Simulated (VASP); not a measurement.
Wanted: the native input for a VASP 6.6.1 run.

| Quantity | Value |
| --- | --- |
| Task | single point |
| Functional | PBEsol |
| Potentials or basis | VASP PAW PBE potentials, release 64 (Sc_sv, Al) |
| Cutoff | 520 eV |
| k mesh | 12 × 12 × 12 |
| Occupations | gaussian, width 0.1 eV |
| Spin | no spin polarisation |
| Dipole correction | no |
| Further INCAR settings | ALGO = Fast; EDIFF = 1e-06; NBANDS = 26 |

The structure of ScAl2 lies in POSCAR:

```
ScAl2
1.0
    0.0000000000      3.7776526849      3.7776526849
    3.7776526849      0.0000000000      3.7776526849
    3.7776526849      3.7776526849      0.0000000000
Sc Al
2 4
Direct
    0.5000000000      0.5000000000      0.5000000000
    0.7500000000      0.7500000000      0.7500000000
    0.1250000000      0.1250000000      0.1250000000
    0.6250000000      0.1250000000      0.1250000000
    0.1250000000      0.6250000000      0.1250000000
    0.1250000000      0.1250000000      0.6250000000
```

One way to write it, as run:

INCAR

```
PREC = Accurate
ENCUT = 520
EDIFF = 1E-6
ISMEAR = 0
SIGMA = 0.1
LREAL = False
LASPH = True
NELM = 80
ALGO = Fast
ISIF = 2
LWAVE = False
LCHARG = False
GGA = PS
NBANDS = 26
```

KPOINTS

```
regular mesh
0
Gamma
  12 12 12
```

Potentials or basis: VASP PAW PBE potentials, release 64 (Sc_sv, Al).

The run is started by

```console
$ cat potpaw_PBE.64/Sc_sv/POTCAR potpaw_PBE.64/Al/POTCAR > POTCAR
$ mpirun -np 1 vasp_std > vasp.out
```

It gave:

```json
{"Pressure": "-1.0 GPa", "Band gap on the k mesh": "zero (bands 17 and 18 overlap by 2.36 eV)"}
```

Caveat: the PAW data sets were made with another functional, which shifts forces and pressure a little.

It took 2.2 min on 1 thread of Intel(R) Xeon(R) 6975P-C (Granite Rapids), with other jobs on the host, peak memory 0.35 GiB.
